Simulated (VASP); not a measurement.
# CrTeS: single point with PBEsol

System: CrTeS, a slab with vacuum.

```
Cr S Te
1.0
     3.21796    0.00000    0.00000
    -1.60898    2.78684    0.00000
     0.00000    0.00000   30.08207
Cr S Te
1 1 1
Direct
  0.00000 0.00000 0.30561
  0.33333 0.66667 0.34877
  0.66667 0.33333 0.24316
```

```
Program                : VASP 6.6.1
Task                   : single point
Functional             : PBEsol
Potentials or basis    : VASP PAW PBE potentials, release 64 (Cr_pv, S, Te)
Cutoff                 : 520 eV
k mesh                 : 12 × 12 × 1
Occupations            : fermi-dirac, width 0.02 eV
Spin                   : no spin polarisation
Dipole correction      : yes
Further INCAR settings : ALGO = Normal; EDIFF = 1e-06; NBANDS = 19
```

```
Largest force          : 0.003 eV/Å
Band gap on the k mesh : 0.16 eV (least direct gap 0.26 eV)
```

Forces on the atoms (eV/Å):
```
Cr   0.000  0.000  0.002
S    0.000  0.000  0.002
Te   0.000  0.000 -0.003
```

Levels at points of the mesh, in eV from the valence-band top:
```tsv
k point	band 8	band 9	band 10	band 11	band 12	band 13	band 14	band 15	band 16	band 17
(0.00, 0.00, 0.00)	-2.84	-2.84	-0.61	-0.61	0.00	1.79	1.79	3.41	3.98	3.98
(0.50, 0.00, 0.00)	-3.49	-3.02	-2.80	-0.94	-0.63	0.37	0.60	2.22	2.76	4.42
```

It took 4.3 min on 1 thread of Oxide Virtual Turin-like Processor, on a shared host, peak memory 0.39 GiB.

Caveat: the PAW data sets were made with another functional, which shifts forces and pressure a little; spin-orbit coupling is left out, which moves the levels of the heavy elements. Spin polarisation is off, so any magnetic state and its effect on volume and gap are missing.
